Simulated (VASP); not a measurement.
# ZnS (P6_3/mmc) in VASP: settings compared

Aim: see how the results for ZnS move with the level of theory and the settings. Levels: LDA, PBEsol, r2SCAN, PBE. Tasks: single point.

Everything below comes from runs of VASP 6.6.1. Logs are shortened: lines on timing, memory, paths and dates and some standing lists are left out, and cuts for length are marked.

## 1. The cell of the first run

Symmetry: P6_3/mmc, No. 194, hexagonal system. Conventional cell: a = 3.906 Å, b = 3.906 Å, c = 5.597 Å, α = 90.00°, β = 90.00°, γ = 120.00°. Within 3.0 Å of Zn (site symmetry -6m2) lie 5 S at 2.26 to 2.80 Å. Within 3.0 Å of S (site symmetry -6m2) lie 5 Zn at 2.26 to 2.80 Å.

## 2. Single point, LDA

INCAR

```
SYSTEM = ZnS
PREC     = Accurate       ! precision mode
ENCUT    = 520            ! plane-wave cutoff, eV
EDIFF    = 1E-6           ! SCF threshold, eV
ISMEAR   = -1             ! smearing method
SIGMA    = 0.02           ! smearing width, eV
LREAL    = .FALSE.        ! projectors in reciprocal space
LASPH    = .TRUE.         ! aspherical terms in the spheres
NELM     = 100            ! most SCF steps
ALGO     = Normal         ! electronic algorithm
ISIF     = 2              ! what is computed and relaxed
LWAVE    = .FALSE.        ! write WAVECAR
LCHARG   = .TRUE.         ! write CHGCAR
GGA      = CA             ! functional
LELF     = .TRUE.         ! ELF
LVHAR    = .TRUE.       
NBANDS   = 26             ! bands
```

KPOINTS

```
regular mesh
0
G
  6 6 4
  0 0 0
```

POSCAR

```
ZnS
1.0
    3.9064232502      0.0000000000      0.0000000000
   -1.9532116251      3.3830617726      0.0000000000
    0.0000000000      0.0000000000      5.5965743504
Zn S
2 2
Direct
    0.3333333333      0.6666666667      0.2500000000
    0.6666666667      0.3333333333      0.7500000000
    0.6666666667      0.3333333333      0.2500000000
    0.3333333333      0.6666666667      0.7500000000
```

Potentials or basis: VASP PAW LDA potentials, release 64 (Zn, S).

Started as:

```console
$ cat potpaw_LDA.64/Zn/POTCAR potpaw_LDA.64/S/POTCAR > POTCAR
$ mpirun -np 1 vasp_std > vasp.out
```

OUTCAR:

```text
SYSTEM = ZnS
   PREC = Accurate
   ENCUT = 520
   EDIFF = 1E-6
   ISMEAR = -1
   LREAL = .FALSE.
   LASPH = .TRUE.
   NELM = 100
   ISIF = 2
   GGA = CA

 ion  position               nearest neighbor table
   1  0.333  0.667  0.250-   3 2.26   3 2.26   3 2.26   4 2.80   4 2.80
   2  0.667  0.333  0.750-   4 2.26   4 2.26   4 2.26   3 2.80   3 2.80
   3  0.667  0.333  0.250-   1 2.26   1 2.26   1 2.26   2 2.80   2 2.80
   4  0.333  0.667  0.750-   2 2.26   2 2.26   2 2.26   1 2.80   1 2.80

  LATTYP: Found a hexagonal cell.
 ALAT       =     3.9064232502
 C/A-ratio  =     1.4326594923

  Lattice vectors:

 A1 = (   3.9064232502,   0.0000000000,   0.0000000000)
 A2 = (  -1.9532116251,   3.3830617726,   0.0000000000)
 A3 = (   0.0000000000,   0.0000000000,   5.5965743504)

Analysis of symmetry for initial positions (statically):
=====================================================================
 Subroutine PRICEL returns:
 Original cell was already a primitive cell.

 Routine SETGRP: Setting up the symmetry group for a
 hexagonal supercell.

 Subroutine GETGRP returns: Found 24 space group operations
 (whereof 12 operations were pure point group operations)
 out of a pool of 24 trial point group operations.

The static configuration has the point symmetry D_3d.
 The point group associated with its full space group is D_6h.

Analysis of symmetry for dynamics (positions and initial velocities):
=====================================================================
 Subroutine PRICEL returns:
 Original cell was already a primitive cell.

 Routine SETGRP: Setting up the symmetry group for a
 hexagonal supercell.

 Subroutine GETGRP returns: Found 24 space group operations
 (whereof 12 operations were pure point group operations)
 out of a pool of 24 trial point group operations.

The dynamic configuration has the point symmetry D_3d.
 The point group associated with its full space group is D_6h.

 Subroutine INISYM returns: Found 24 space group operations
 (whereof 12 operations are pure point group operations),
 and found     1 'primitive' translations

----------------------------------------------------------------------------------------

                                     Primitive cell

  volume of cell :      73.9625

  direct lattice vectors                    reciprocal lattice vectors
     3.906423250  0.000000000  0.000000000     0.255988646  0.147795114  0.000000000
    -1.953211625  3.383061773  0.000000000     0.000000000  0.295590228  0.000000000
     0.000000000  0.000000000  5.596574350     0.000000000  0.000000000  0.178680732

  length of vectors
     3.906423250  3.906423250  5.596574350     0.295590228  0.295590228  0.178680732

  position of ions in fractional coordinates (direct lattice)
     0.333333333  0.666666667  0.250000000
     0.666666667  0.333333333  0.750000000
     0.666666667  0.333333333  0.250000000
     0.333333333  0.666666667  0.750000000

  ion indices of the primitive-cell ions
   primitive index   ion index
                 1           1
                 2           2
                 3           3
                 4           4

----------------------------------------------------------------------------------------

 KPOINTS: regular mesh

Automatic generation of k-mesh.
 Grid dimensions read from file:
 generate k-points for:    6    6    4

 Generating k-lattice:

  Cartesian coordinates                     Fractional coordinates (reciprocal lattice)
     0.042664774  0.024632519  0.000000000     0.166666667  0.000000000  0.000000000
     0.000000000  0.049265038  0.000000000     0.000000000  0.166666667  0.000000000
     0.000000000  0.000000000  0.044670183     0.000000000  0.000000000  0.250000000

  Length of vectors
     0.049265038  0.049265038  0.044670183

  Shift w.r.t. Gamma in fractional coordinates (k-lattice)
     0.000000000  0.000000000  0.000000000

 Subroutine IBZKPT returns following result:
 ===========================================

 Found     21 irreducible k-points:

 Following reciprocal coordinates:
            Coordinates               Weight
  0.000000  0.000000  0.000000      1.000000
  0.166667 -0.000000  0.000000      6.000000
  0.333333 -0.000000  0.000000      6.000000
  0.500000  0.000000  0.000000      3.000000
  0.166667  0.166667  0.000000      6.000000
  0.333333  0.166667  0.000000     12.000000
[... 13 lines left out ...]
  0.333333  0.166667  0.500000     12.000000
  0.333333  0.333333  0.500000      2.000000
   k-points           NKPTS =     21   k-points in BZ     NKDIM =     21   number of bands    NBANDS=     26
   number of dos      NEDOS =    301   number of ions     NIONS =      4
   total plane-waves  NPLWV =  37800
   dimension x,y,z NGX =    30 NGY =   30 NGZ =   42
   dimension x,y,z NGXF=    60 NGYF=   60 NGZF=   84
   ions per type =               2   2
   NGX,Y,Z   is equivalent  to a cutoff of  12.77, 12.77, 12.48 a.u.
   NGXF,Y,Z  is equivalent  to a cutoff of  25.53, 25.53, 24.95 a.u.
 SYSTEM =  ZnS
   PREC   = accura    normal or accurate (medium, high low for compatibility)
   ISTART =      0    job   : 0-new  1-cont  2-samecut
   ICHARG =      2    charge: 1-file 2-atom 10-const
   ISPIN  =      1    spin polarized calculation?
   LNONCOLLINEAR =      F non collinear calculations
   LSORBIT =      F    spin-orbit coupling
   LASPH  =      T    aspherical Exc in radial PAW
   ENCUT  =  520.0 eV  38.22 Ry    6.18 a.u.   7.26  7.26 10.41*2*pi/ulx,y,z
   NELM   =    100;   NELMIN=  2; NELMDL= -5     # of ELM steps
   EDIFF  = 0.1E-05   stopping-criterion for ELM
   LREAL  =      F    real-space projection
   EDIFFG = 0.1E-04   stopping-criterion for IOM
   NSW    =      0    number of steps for IOM
   IBRION =     -1    ionic relax: 0-MD 1-quasi-New 2-CG
   NFREE  =      0    steps in history (QN), initial steepest desc. (CG)
   ISIF   =      2    stress and relaxation
   ISYM   =      2    0-nonsym 1-usesym 2-fastsym
   POTIM  = 0.5000    time-step for ionic-motion
   TEBEG  =    0.0;   TEEND  =   0.0 temperature during run
   PSTRESS=    0.0 pullay stress
   NELECT =      36.0000    total number of electrons
   NUPDOWN=      -1.0000    fix difference up-down
   EMIN   =  10.00;   EMAX   =-10.00  energy-range for DOS
   EFERMI =   0.00;   METHOD = LEGACY
   ISMEAR =    -1;   SIGMA  =   0.02  broadening in eV -4-tet -1-fermi 0-gaus
   EFERMI_NEDOS =   21; number of points for ismear=-14 and -15
   IALGO  =     38    algorithm
   IMIX   =      4    mixing-type and parameters
     AMIX     =   0.40;   BMIX     =  1.00
     AMIX_MAG =   1.60;   BMIX_MAG =  1.00
  volume/ion in A,a.u.               =      18.49       124.78
  Fermi-wavevector in a.u.,A,eV,Ry     =   1.287771  2.433534 22.563263  1.658353
  Thomas-Fermi vector in A             =   2.419765
   LORBIT       =      0    0 simple, 1 ext, 2 COOP (PROOUT), +10 PAW based schemes
   GGA     = CA    functional components
   LHFCALC =     F    Hartree Fock is set to
   AEXX    =    0.0000 exact exchange contribution
   IVDW    =     0    specifies the selected vdW correction
   LEPSILON=     F    determine dielectric tensor
   LRPA    =     F    only Hartree local field effects (RPA)
 non-spin polarized calculation
  energy-cutoff  :      520.00
  volume of cell :       73.96
 maximum number of plane-waves:      2024
 NGX is ok and might be reduce to    30

 number of electron      36.0000013 magnetization

 Free energy of the ion-electron system (eV)
  ---------------------------------------------------
  ext. energy  EPLUGINS =         0.00000000
  ---------------------------------------------------
  free energy    TOTEN  =       -15.67799320 eV

  energy without entropy =      -15.67799320  energy(sigma->0) =      -15.67799320

 E-fermi :   3.1606     XC(G=0): -10.3509

 val. band max:        2.7288578591   @ k =   0.0000   0.0000   0.0000
 cond. band min:       3.7953142355   @ k =   0.0000   0.0000   0.0000
 fundamental gap:      1.0664563764
 Fermi energy:         3.1605730525

 k-point     1 :       0.0000    0.0000    0.0000
  band No.  band energies     occupation
      1     -10.9547      2.00000
      2      -9.6207      2.00000
      3      -4.3727      2.00000
      4      -4.3727      2.00000
      5      -4.3321      2.00000
      6      -4.3321      2.00000
[... 18 lines left out ...]
     25      12.0947      0.00000
     26      12.3378      0.00000

 k-point     2 :       0.1667   -0.0000    0.0000
  band No.  band energies     occupation
      1     -10.7580      2.00000
      2      -9.5331      2.00000
      3      -4.3632      2.00000
      4      -4.3307      2.00000
      5      -4.3011      2.00000
      6      -4.2513      2.00000
[... 18 lines left out ...]
     25      10.5420      0.00000
     26      11.6116      0.00000

 k-point     3 :       0.3333   -0.0000    0.0000
  band No.  band energies     occupation
      1     -10.2711      2.00000
      2      -9.4044      2.00000
      3      -4.3020      2.00000
      4      -4.2043      2.00000
      5      -4.1371      2.00000
      6      -4.0740      2.00000
[... 18 lines left out ...]
     25      11.0956      0.00000
     26      11.3795      0.00000

 k-point     4 :       0.5000    0.0000    0.0000
  band No.  band energies     occupation
      1      -9.9138      2.00000
      2      -9.4271      2.00000
      3      -4.1420      2.00000
      4      -4.0446      2.00000
      5      -4.0355      2.00000
      6      -3.9718      2.00000
[... 18 lines left out ...]
     25      11.8902      0.00000
     26      13.0515      0.00000
[... 409 lines left out ...]
      1      -9.9245      2.00000
      2      -9.9245      2.00000
      3      -4.3492      2.00000
      4      -4.3492      2.00000
      5      -4.1568      2.00000
      6      -4.1568      2.00000
[... 18 lines left out ...]
     25      11.1296      0.00000
     26      11.1296      0.00000

 k-point    20 :       0.3333    0.1667    0.5000
  band No.  band energies     occupation
      1      -9.6324      2.00000
      2      -9.6324      2.00000
      3      -4.2108      2.00000
      4      -4.2108      2.00000
      5      -4.0471      2.00000
      6      -4.0471      2.00000
[... 18 lines left out ...]
     25      11.7348      0.00000
     26      11.7348      0.00000

 k-point    21 :       0.3333    0.3333    0.5000
  band No.  band energies     occupation
      1      -9.5314      2.00000
      2      -9.5314      2.00000
      3      -4.1131      2.00000
      4      -4.1131      2.00000
      5      -4.0522      2.00000
      6      -4.0522      2.00000
[... 18 lines left out ...]
     25      11.3776      0.00000
     26      11.3776      0.00000

------------------------ aborting loop because EDIFF is reached ----------------------------------------

  FORCE on cell =-STRESS in cart. coord.  units (eV):
  Direction    XX          YY          ZZ          XY          YZ          ZX
  --------------------------------------------------------------------------------------
  -------------------------------------------------------------------------------------
  Total        0.1606846      0.1606846      0.0585552      0.0000000      0.0000000      0.0000000
  in kB        3.4807549      3.4807549      1.2684238      0.0000000      0.0000000      0.0000000
  external PRESSURE =       2.7433112 kB  Pullay stress =       0.0000000 kB

 VOLUME and BASIS-vectors are now :
 -----------------------------------------------------------------------------
  energy-cutoff  :      520.00
  volume of cell :       73.96
      direct lattice vectors                 reciprocal lattice vectors
     3.906423250  0.000000000  0.000000000     0.255988646  0.147795114  0.000000000
    -1.953211625  3.383061773  0.000000000     0.000000000  0.295590228  0.000000000
     0.000000000  0.000000000  5.596574350     0.000000000  0.000000000  0.178680732

 POSITION                                       TOTAL-FORCE (eV/Angst)
 -----------------------------------------------------------------------------------
     -0.00000      2.25537      1.39914        -0.000000      0.000000      0.000000
      1.95321      1.12769      4.19743        -0.000000     -0.000000      0.000000
      1.95321      1.12769      1.39914         0.000000      0.000000      0.000000
     -0.00000      2.25537      4.19743         0.000000      0.000000      0.000000
 -----------------------------------------------------------------------------------
    total drift:                               -0.000000      0.000000     -0.000000

  FREE ENERGIE OF THE ION-ELECTRON SYSTEM (eV)
  ---------------------------------------------------
  free  energy   TOTEN  =       -15.6779931981 eV

  energy  without entropy=      -15.6779931981  energy(sigma->0) =      -15.67799320
```

Run time: 14 s. Hardware: 1 thread of Intel Xeon 6975P-C (Granite Rapids), shared host; peak memory 0.17 GiB.

What came out:

```yaml
Free_energy: -15.6780 eV
Pressure: 0.3 GPa
Band_gap_on_the_k_mesh: 1.07 eV
```

Levels at points of the mesh, in eV from the valence-band top:
| k point | band 14 | band 15 | band 16 | band 17 | band 18 | band 19 | band 20 | band 21 | band 22 | band 23 |
| --- | --- | --- | --- | --- | --- | --- | --- | --- | --- | --- |
| (0.00, 0.00, 0.00) | -1.46 | -1.46 | -0.45 | -0.45 | 0.00 | 1.07 | 2.02 | 5.34 | 5.34 | 6.90 |
| (0.50, 0.00, 0.00) | -4.64 | -3.11 | -3.03 | -1.70 | -1.48 | 2.12 | 4.12 | 5.52 | 7.94 | 8.30 |
| (0.00, 0.00, 0.50) | -2.49 | -0.96 | -0.96 | -0.96 | -0.96 | 2.66 | 2.66 | 5.69 | 5.69 | 5.69 |
| (0.50, 0.00, 0.50) | -5.43 | -2.45 | -2.45 | -0.78 | -0.78 | 3.49 | 3.49 | 4.33 | 4.33 | 9.11 |

A k mesh can miss the band edges.

[end of part 1 of 2]
